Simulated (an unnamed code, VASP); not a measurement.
Two plane-wave programs on Pt

The input INCAR:

```
SYSTEM = Pt
ALGO = Fast ; EDIFF = 1E-6
ENCUT = 520 ; GGA = PE
ISIF = 2 ; ISMEAR = 0
LASPH = .TRUE. ; LCHARG = .TRUE.
LELF = .TRUE. ; LREAL = .FALSE.
LVHAR = .TRUE. ; LWAVE = .FALSE.
NBANDS = 17 ; NELM = 60
PREC = Accurate ; SIGMA = 0.15
```

File KPOINTS:

```
k-points
0
G
  16 16 12
  0 0 0
```

File POSCAR:

```
Pt
1.0
    0.0000000000     -1.9849647118     -1.9849647118
    0.0000000000      1.9849647118     -1.9849647118
    3.9699294236      0.0000000000      0.0000000000
Pt
2
Direct
    0.5239802752      0.4880098624      0.5000000000
   -0.0239802752      0.0119901376      0.0000000000
```

Input for the unnamed code:

```yaml
crystal:
  lattice:
    - [0.0, -1.9849647118, -1.9849647118]
    - [0.0, 1.9849647118, -1.9849647118]
    - [3.9699294236, 0.0, 0.0]
  atoms:
    - { symbol: Pt, position: [0.5239802752, 0.4880098624, 0.5] }
    - { symbol: Pt, position: [-0.0239802752, 0.0119901376, 0.0] }
basis:
  ecutwfc: 420
kpoints:
  mp_grid: { grid: [16, 16, 12] }
hamiltonian:
  xc: pbe
  pseudopotentials: { kind: paw, paw: { folder: soft_1 } }
scf:
  occupations: { method: gaussian, width: 0.15 }
output:
  forces: true
  stress: true
  eigenvalues: true
```

Change from the starting cell: mode 4 frozen in at -0.071 Å and mode 5 at -0.024 Å (largest displacements).

Alike in both runs: task single point; functional PBE; k mesh 16 × 16 × 12; occupations gaussian, width 0.15 eV; no spin polarisation.

```csv
,VASP,unnamed code
version,VASP 6.6.1,unnamed code
potentials or method,"VASP PAW PBE potentials, release 64 (Pt)","scalar-relativistic, plane waves, PAW"
plane-wave cutoff (eV),520,420
valence electrons in the cell,20,36
```

|  | VASP | unnamed code | unnamed code less VASP |
| --- | --- | --- | --- |
| gap on the k mesh at the Fermi level (eV) | none | none | - |
| pressure (GPa) | 1.0 | 1.5 | +0.47 |
| traceless stress, the component that is largest in VASP (GPa) | -1.22 | -1.24 | -0.021 |
| rms of the force components (eV/Å) | 0.438 | 0.442 | +0.0040 |

Atom by atom the forces differ by 0.004 eV/Å (rms over components). A gap of «none» marks a metal or a gap that the smearing closes. With one functional, cell and mesh, what is left measures potentials, basis and numerics. VASP's potentials hold 20 valence electrons a cell and the unnamed code's 36, so a difference there can come from the potentials and not from the codes.

Spin-orbit coupling is off throughout.

Cost of the runs:

- unnamed code: 25 s of wall time on 2 threads of an Arm Neoverse N1, started by `dft run input.yaml --threads 2 --pin off --max-ram 4096MiB --backend cpu --events-out ev --progress --plain --runs-dir out`.

Each run was timed once on a shared host, so it is rough. A time includes anything else that the run computed. The unnamed code was a development build.
